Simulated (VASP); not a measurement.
Input of a VASP 6.6.1 run:

The input INCAR:

```
SYSTEM = PtS2
PREC = Accurate ; ENCUT = 520
EDIFF = 1E-7 ; ISMEAR = -1
SIGMA = 0.02 ; LREAL = .False.
LASPH = .True. ; NELM = 100
ALGO = Normal ; ISIF = 2
LWAVE = .False. ; LCHARG = .True.
LDIPOL = .True. ; IDIPOL = 3
DIPOL = 0.5 0.5 0.303 ; GGA = PE
LELF = .True. ; LVHAR = .True.
LVACPOTAV = .True. ; NBANDS = 18
```

File KPOINTS:

```
Automatic mesh
0
Gamma
  12 12 1
  0 0 0
```

POSCAR

```
PtS2
1.0
    3.6441433234      0.0000000000      0.0000000000
   -1.8220716617      3.1559206931      0.0000000000
    0.0000000000      0.0000000000     29.6849614792
Pt S
1 2
Direct
    0.0000000000      0.0000000000      0.3031838194
    0.3333333333      0.6666666667      0.3430563852
    0.6666666667      0.3333333333      0.2633112536
```

Potentials or basis: VASP PAW PBE potentials, release 64 (Pt, S).

Launch:

```bash
$ cat potpaw_PBE.64/Pt/POTCAR potpaw_PBE.64/S/POTCAR > POTCAR
$ mpirun -np 1 vasp_std > vasp.out
```

Task: What does it give for the largest force?

Result: 0.047 eV/Å.

Task: Predict the band gap on the k mesh.

Result: 1.64 eV, indirect (least direct gap 1.74 eV).

Task: What does it give for the ionisation potential of the upper face?

Result: 6.31 eV.

Forces in eV/Å, atoms in the order of the input:
```
Pt   0.000  0.000  0.000
S    0.000  0.000  0.047
S    0.000  0.000 -0.047
```

Caveat: the cell differs from its parent crystal (strain +3.0%); spin-orbit coupling is left out, which moves the levels of the heavy elements.

Run time: the PBE single point behind this (3 atoms in its input) needed 2.1 min of wall time on one MPI rank of AMD EPYC 9R45 (Zen 5). The host was shared with other jobs, which can slow a run.
